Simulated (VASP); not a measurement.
Here is a VASP 6.6.1 calculation.

File INCAR:

```
SYSTEM = Sn
PREC = Accurate
ENCUT = 520
EDIFF = 1E-6
ISMEAR = -1
SIGMA = 0.1
LREAL = .FALSE.
LASPH = .TRUE.
NELM = 60
ALGO = Normal
ISIF = 2
LWAVE = .FALSE.
LCHARG = .FALSE.
GGA = RP
NBANDS = 36
```

KPOINTS

```
Automatic mesh
0
G
  12 12 4
  0 0 0
```

Contents of POSCAR:

```
Sn
1.0
    3.3303309990      0.0000000000      0.0000000000
   -1.6651654995      2.8841512481      0.0000000000
    0.0000000000      0.0000000000     10.9929020500
Sn
4
Direct
    0.0000000000      0.0000000000      1.0000000000
    0.0000000000      0.0000000000      0.5000000000
    0.3333333333      0.6666666667      0.2500000000
    0.6666666667      0.3333333333      0.7500000000
```

Potentials or basis: VASP PAW PBE potentials, release 64 (Sn_d).

The run is started by

```sh
$ cat potpaw_PBE.64/Sn_d/POTCAR > POTCAR
$ mpirun -np 1 vasp_std > vasp.out
```

(1) What does it give for the pressure?

(2) Predict the band gap on the k mesh.

Answers

(1) 4.5 GPa.

(2) zero (bands 28 and 29 overlap by 8.76 eV).

Caveat: the cell stands under pressure; the PAW data sets were made with another functional, which shifts forces and pressure a little; spin-orbit coupling is left out, which moves the levels of the heavy elements.

The RPBE single point behind this (4 atoms in its input) needed 1.9 min (wall time) on one MPI rank of AMD EPYC 9R45 (Zen 5). The host was shared, so the time is rough.
